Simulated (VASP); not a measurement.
Write the native input for VASP 6.6.1 that does the following.

```yaml
Task: electric field gradients
Functional: PBEsol
Potentials_or_basis: VASP PAW PBE potentials, release 64 (Mg)
Cutoff: 520 eV
k_mesh: 9 × 9 × 9
Occupations: fermi-dirac, width 0.08 eV
Spin: no spin polarisation
Dipole_correction: no
Further_INCAR_settings: ALGO = Normal; EDIFF = 1e-08; NBANDS = 9
```

The structure of Mg lies in POSCAR:

```
Mg
1.0
    0.0000000000      3.4275338026      3.4275338026
    3.4275338026      0.0000000000      3.4275338026
    3.4275338026      3.4275338026      0.0000000000
Mg
2
Direct
    0.0000000000      0.0000000000      0.0000000000
    0.2500000000      0.2500000000      0.2500000000
```

This isn't the form of Mg at room conditions, which is hcp.

The input as run:

INCAR

```
PREC = Accurate ; ENCUT = 520
EDIFF = 1E-8 ; ISMEAR = -1
SIGMA = 0.08 ; LREAL = F
LASPH = T ; NELM = 100
ALGO = Normal ; ISIF = 2
LWAVE = F ; LCHARG = F
GGA = PS ; LEFG = T
NBANDS = 9
```

KPOINTS

```
Automatic mesh
0
Gamma
  9 9 9
```

Potentials or basis: VASP PAW PBE potentials, release 64 (Mg).

The run is started by

```console
$ cat potpaw_PBE.64/Mg/POTCAR > POTCAR
$ mpirun -np 1 vasp_std > vasp.out
```

Results of the run:

- Pressure: -0.4 GPa
- Band gap on the k mesh: zero (bands 2 and 3 overlap by 3.68 eV)
- Largest electric field gradient by atom: zero within the noise of the run

Caveat: the PAW data sets were made with another functional, which shifts forces and pressure a little.

Wall time 20 s on 1 thread of AMD EPYC 7R13 Processor (Zen 3), with other jobs on the host, peak memory 0.17 GiB.
